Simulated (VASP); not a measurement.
# BP in VASP: single point with PBE+D3(BJ)

Aim: the single point of BP with PBE+D3(BJ).

All numbers are computed with VASP 6.6.1; they aren't measurements. Logs are shortened: lines on timing, memory, paths and dates and some standing lists are left out, and cuts for length are marked.

## (1) The cell of the first run

The cell holds a slab with vacuum, 2 atoms: a = 3.206 Å, b = 3.206 Å, c = 18.200 Å, α = 90.00°, β = 90.00°, γ = 120.00°.

## (2) Single point, PBE+D3(BJ)

INCAR reads:

```
ALGO = Normal ; DIPOL = 0.5 0.5 0.603
EDIFF = 1E-6 ; ENCUT = 420
GGA = PE ; GGA_COMPAT = F
IDIPOL = 3 ; ISIF = 2
ISMEAR = 0 ; IVDW = 12
LASPH = T ; LCHARG = T
LDIPOL = T ; LELF = T
LREAL = F ; LVACPOTAV = T
LVHAR = T ; LWAVE = F
NBANDS = 11 ; NELM = 120
NELMDL = -8 ; PREC = Accurate
SIGMA = 0.04
```

KPOINTS reads:

```
k-points
0
Gamma
  12 12 1
```

POSCAR reads:

```
BP
1.0
    3.2060716094      0.0000000000      0.0000000000
   -1.6030358047      2.7765394601      0.0000000000
    0.0000000000      0.0000000000     18.2000000000
B P
1 1
Direct
    0.0000000000      0.0000000000      0.6029593912
    0.6666666667      0.3333333333      0.6025764099
```

Potentials or basis: VASP PAW PBE potentials, release 64 (B, P).

Command:

```console
$ cat potpaw_PBE.64/B/POTCAR potpaw_PBE.64/P/POTCAR > POTCAR
$ mpirun -np 1 vasp_std > vasp.out
```

OUTCAR:

```text
EDIFF = 1E-6
   ENCUT = 420
   GGA = PE
   ISIF = 2
   ISMEAR = 0
   IVDW = 12
   LASPH = T
   LREAL = F
   NELM = 120
   NELMDL = -8
   PREC = Accurate
 IVDW          = 12

 ion  position               nearest neighbor table
   1  0.000  0.000  0.603-   2 1.85   2 1.85   2 1.85
   2  0.667  0.333  0.603-   1 1.85   1 1.85   1 1.85

  LATTYP: Found a hexagonal cell.
 ALAT       =     3.2060716094
 C/A-ratio  =     5.6767290994

  Lattice vectors:

 A1 = (   3.2060716094,   0.0000000000,   0.0000000000)
 A2 = (  -1.6030358047,   2.7765394601,   0.0000000000)
 A3 = (   0.0000000000,   0.0000000000,  18.2000000000)

Analysis of symmetry for initial positions (statically):
=====================================================================
 Subroutine PRICEL returns:
 Original cell was already a primitive cell.

 Routine SETGRP: Setting up the symmetry group for a
 hexagonal supercell.

 Subroutine GETGRP returns: Found  6 space group operations
 (whereof  6 operations were pure point group operations)
 out of a pool of 24 trial point group operations.

The static configuration has the point symmetry C_3v.

Analysis of symmetry for dynamics (positions and initial velocities):
=====================================================================
 Subroutine PRICEL returns:
 Original cell was already a primitive cell.

 Routine SETGRP: Setting up the symmetry group for a
 hexagonal supercell.

 Subroutine GETGRP returns: Found  6 space group operations
 (whereof  6 operations were pure point group operations)
 out of a pool of 24 trial point group operations.

The dynamic configuration has the point symmetry C_3v.

 Subroutine INISYM returns: Found  6 space group operations
 (whereof  6 operations are pure point group operations),
 and found     1 'primitive' translations

----------------------------------------------------------------------------------------

                                     Primitive cell

  volume of cell :     162.0125

  direct lattice vectors                    reciprocal lattice vectors
     3.206071609  0.000000000  0.000000000     0.311908192  0.180080279  0.000000000
    -1.603035805  2.776539460  0.000000000     0.000000000  0.360160558  0.000000000
     0.000000000  0.000000000 18.200000000     0.000000000  0.000000000  0.054945055

  length of vectors
     3.206071609  3.206071609 18.200000000     0.360160558  0.360160558  0.054945055

  position of ions in fractional coordinates (direct lattice)
     0.000000000  0.000000000  0.602959391
     0.666666667  0.333333333  0.602576410

[... 85 lines left out ...]
   ISMEAR =     0;   SIGMA  =   0.04  broadening in eV -4-tet -1-fermi 0-gaus
   EFERMI_NEDOS =   21; number of points for ismear=-14 and -15
   IALGO  =     38    algorithm
   IMIX   =      4    mixing-type and parameters
     AMIX     =   0.40;   BMIX     =  1.00
     AMIX_MAG =   1.60;   BMIX_MAG =  1.00
  volume/ion in A,a.u.               =      81.01       546.66
  Fermi-wavevector in a.u.,A,eV,Ry     =   0.600605  1.134978  4.907974  0.360726
  Thomas-Fermi vector in A             =   1.652526
   LORBIT       =      0    0 simple, 1 ext, 2 COOP (PROOUT), +10 PAW based schemes
   GGA     = PE    functional components
   LHFCALC =     F    Hartree Fock is set to
   AEXX    =    0.0000 exact exchange contribution
   IVDW    =    12    specifies the selected vdW correction
   LEPSILON=     F    determine dielectric tensor
   LRPA    =     F    only Hartree local field effects (RPA)
 non-spin polarized calculation
 Gauss-broadening in eV      SIGMA  =   0.04
  energy-cutoff  :      420.00
  volume of cell :      162.01
 maximum number of plane-waves:      3217
 NGX is ok and might be reduce to    24
   NGX = 11   NGY = 11   NGZ = 61

 dipolmoment           0.000000      0.000000     -0.000000 electrons x Angstroem

 number of electron       8.0000000 magnetization

 dipolmoment           0.000000      0.000000      0.000139 electrons x Angstroem

 Free energy of the ion-electron system (eV)
  ---------------------------------------------------
  ext. energy  EPLUGINS =         0.00000000
  ---------------------------------------------------
  free energy    TOTEN  =       -12.17064236 eV

  energy without entropy =      -12.17064236  energy(sigma->0) =      -12.17064236

 E-fermi :  -3.1206     XC(G=0):  -2.3585

 val. band max:       -3.3498009435   @ k =   0.3333   0.3333   0.0000
 cond. band min:      -2.4491960390   @ k =   0.3333   0.3333   0.0000
 fundamental gap:      0.9006049045
 Fermi energy:        -3.1205694184

 k-point     1 :       0.0000    0.0000    0.0000
  band No.  band energies     occupation
      1     -17.0543      2.00000
      2      -7.5110      2.00000
      3      -4.9892      2.00000
      4      -4.9892      2.00000
      5       0.4087      0.00000
      6       1.3372      0.00000
      7       1.3372      0.00000
      8       1.5769      0.00000
      9       1.9089      0.00000
     10       2.3775      0.00000
     11       3.2698      0.00000
[... 239 lines left out ...]
 k-point    19 :       0.3333    0.3333    0.0000
  band No.  band energies     occupation
      1     -13.6044      2.00000
      2     -11.2586      2.00000
      3      -9.6247      2.00000
      4      -3.3498      2.00000
      5      -2.4492      0.00000
      6       3.0473      0.00000
      7       3.9759      0.00000
      8       5.1641      0.00000
      9       6.2976      0.00000
     10       7.3006      0.00000
     11       7.3953      0.00000

------------------------ aborting loop because EDIFF is reached ----------------------------------------

 Edisp (eV)   -0.25738

 E8    (eV) :    -0.1012

  FORCE on cell =-STRESS in cart. coord.  units (eV):
  Direction    XX          YY          ZZ          XY          YZ          ZX
  --------------------------------------------------------------------------------------
  -------------------------------------------------------------------------------------
  Total      -0.05581    -0.05581    -0.00559     0.00000     0.00000     0.00000
  in kB      -0.55196    -0.55196    -0.05531     0.00000     0.00000     0.00000
  external pressure =       -0.39 kB  Pullay stress =        0.00 kB

 VOLUME and BASIS-vectors are now :
 -----------------------------------------------------------------------------
  energy-cutoff  :      420.00
  volume of cell :      162.01
      direct lattice vectors                 reciprocal lattice vectors
     3.206071609  0.000000000  0.000000000     0.311908192  0.180080279  0.000000000
    -1.603035805  2.776539460  0.000000000     0.000000000  0.360160558  0.000000000
     0.000000000  0.000000000 18.200000000     0.000000000  0.000000000  0.054945055

 POSITION                                       TOTAL-FORCE (eV/Angst)
 -----------------------------------------------------------------------------------
      0.00000      0.00000     10.97386        -0.000000     -0.000000     -0.018038
      1.60304      0.92551     10.96689         0.000000      0.000000      0.018038
 -----------------------------------------------------------------------------------
    total drift:                                0.000000     -0.000000     -0.000252

  FREE ENERGIE OF THE ION-ELECTRON SYSTEM (eV)
  ---------------------------------------------------
  free  energy   TOTEN  =       -12.4280272971 eV

  energy  without entropy=      -12.4280272971  energy(sigma->0) =      -12.42802730

 vacuum level on the upper side and lower side of the slab         1.772         1.769
```

stdout:

```text
POSCAR found type information on POSCAR B P
 POSCAR found :  2 types and       2 ions
 scaLAPACK will be used
 LDA part: xc-table for (Slater+PW92), standard interpolation
 POSCAR, INCAR and KPOINTS ok, starting setup
 FFT: planning ... GRIDC
 FFT: planning ... GRID_SOFT
 FFT: planning ... GRID
 WAVECAR not read
 entering main loop
 -----------------------------------------------------------------------------
|                                                                             |
|           W    W    AA    RRRRR   N    N  II  N    N   GGGG   !!!           |
|           W    W   A  A   R    R  NN   N  II  NN   N  G    G  !!!           |
|           W    W  A    A  R    R  N N  N  II  N N  N  G       !!!           |
|           W WW W  AAAAAA  RRRRR   N  N N  II  N  N N  G  GGG   !            |
|           WW  WW  A    A  R   R   N   NN  II  N   NN  G    G                |
|           W    W  A    A  R    R  N    N  II  N    N   GGGG   !!!           |
|                                                                             |
|     Did not find any points to average over, which means that no vacuum     |
|     field-free region was found. Please increase the size of  your cell     |
|     in the dimension of the dipole correction to obtain accurate            |
|     workfunction values.                                                    |
|                                                                             |
 -----------------------------------------------------------------------------
```

It took 46 s on 1 thread of Intel Xeon 8259CL, shared host; peak memory 0.26 GiB.

What came out:

| Quantity | Value |
| --- | --- |
| Free energy | -12.4280 eV |
| Largest force | 0.018 eV/Å |
| Band gap on the k mesh | 0.90 eV |
| Dispersion energy per atom | -0.129 eV |

Forces on the atoms (eV/Å):
```
B    0.000  0.000 -0.018
P    0.000  0.000  0.018
```

Levels at points of the mesh, in eV from the valence-band top:
```csv
k point,band 2,band 3,band 4,band 5,band 6,band 7
"(0.00, 0.00, 0.00)",-4.16,-1.64,-1.64,3.76,4.69,4.69
"(0.50, 0.00, 0.00)",-8.33,-3.63,-1.06,1.47,2.87,7.86
```
